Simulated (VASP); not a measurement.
Wanted: the native input for a VASP 6.6.1 run.

* Task: single point
* Functional: PBEsol
* Potentials or basis: VASP PAW PBE potentials, release 64 (K_sv, Si, Mg, F)
* Cutoff: 520 eV
* k mesh: 1 × 1 × 1, shifted
* Occupations: fermi-dirac, width 0.05 eV
* Spin: no spin polarisation
* Dipole correction: no
* Further INCAR settings: LREAL = Auto; ALGO = Normal; EDIFF = 1e-06; NBANDS = 155; ISYM = -1

The structure of K8Mg7SiF24 (a cell with a defect) lies in POSCAR:

```
K8Mg7SiF24
1.0
    7.9825440000      0.0000000000      0.0000000000
    0.0000000000      7.9825440000      0.0000000000
    0.0000000000      0.0000000000      7.9825440000
K Si Mg F
8 1 7 24
Direct
    0.9957980000      0.9919230000      0.9953640000
    0.9874520000      0.9866790000      0.5126530000
    0.9855900000      0.5123620000      0.9877450000
    0.9759960000      0.5030330000      0.5068930000
    0.5129020000      0.9863200000      0.9880500000
    0.5064710000      0.9754230000      0.5015850000
    0.5042030000      0.5064980000      0.9777080000
    0.2302450000      0.2338150000      0.2302840000
    0.4568410000      0.4540840000      0.4587360000
    0.2533150000      0.2563150000      0.7451990000
    0.2563660000      0.7436400000      0.2525830000
    0.2500050000      0.7499000000      0.7448190000
    0.7449570000      0.2527400000      0.2577430000
    0.7455350000      0.2486830000      0.7515900000
    0.7505390000      0.7448070000      0.2499250000
    0.7462340000      0.7457350000      0.7462280000
    0.2258290000      0.3205920000      0.9650130000
    0.3411670000      0.2659900000      0.5122730000
    0.2468690000      0.7143180000      0.9981990000
    0.2423500000      0.7896460000      0.5006140000
    0.7649240000      0.2444080000      0.0073490000
    0.7034160000      0.2446230000      0.5081500000
    0.7520100000      0.7530290000      0.9983570000
    0.7587870000      0.7558960000      0.4987700000
    0.9657960000      0.2265570000      0.3195520000
    0.9994920000      0.2470800000      0.7188710000
    0.0058940000      0.7600790000      0.2459550000
    0.9985980000      0.7502380000      0.7526240000
    0.5120350000      0.3392120000      0.2690930000
    0.5014040000      0.2409670000      0.7891500000
    0.5065160000      0.7093370000      0.2449940000
    0.4987230000      0.7590200000      0.7560950000
    0.3063840000      0.9659030000      0.2175740000
    0.2452680000      0.0059840000      0.7650140000
    0.2699420000      0.5123060000      0.3430200000
    0.2478840000      0.5065290000      0.7003830000
    0.7194210000      0.9990670000      0.2478430000
    0.7538740000      0.9975380000      0.7520280000
    0.7858530000      0.5008290000      0.2417390000
    0.7558490000      0.4979490000      0.7594190000
```

These files were run (other wordings do the same):

INCAR

```
SYSTEM = K8Mg7SiF24
ALGO     = Normal         ! electronic algorithm
EDIFF    = 1E-6           ! SCF threshold, eV
ENCUT    = 520            ! plane-wave cutoff, eV
GGA      = PS             ! functional
GGA_COMPAT= .False.      
ISIF     = 2              ! what is computed and relaxed
ISMEAR   = -1             ! smearing method
ISYM     = -1           
LASPH    = .True.         ! aspherical terms in the spheres
LCHARG   = .True.         ! write CHGCAR
LELF     = .True.         ! ELF
LREAL    = Auto         
LVHAR    = .True.       
LWAVE    = .False.        ! write WAVECAR
NBANDS   = 155            ! bands
NELM     = 120            ! most SCF steps
PREC     = Accurate       ! precision mode
SIGMA    = 0.05           ! smearing width, eV
```

KPOINTS

```
explicit points
1
Reciprocal
  0.25000000   0.25000000   0.25000000 1
```

Potentials or basis: VASP PAW PBE potentials, release 64 (K_sv, Si, Mg, F).

Run with:

```sh
$ cat potpaw_PBE.64/K_sv/POTCAR potpaw_PBE.64/Si/POTCAR potpaw_PBE.64/Mg/POTCAR potpaw_PBE.64/F/POTCAR > POTCAR
$ mpirun -np 1 vasp_std > vasp.out
```

It gave:

The pressure is 3.9 GPa. The largest force is 0.152 eV/Å and the band gap on the k mesh is 5.43 eV.

Caveat: the PAW data sets were made with another functional, which shifts forces and pressure a little.

It took 2.5 min on 1 thread of Intel(R) Xeon(R) Platinum 8559C (Emerald Rapids) (shared host), peak memory 0.49 GiB.
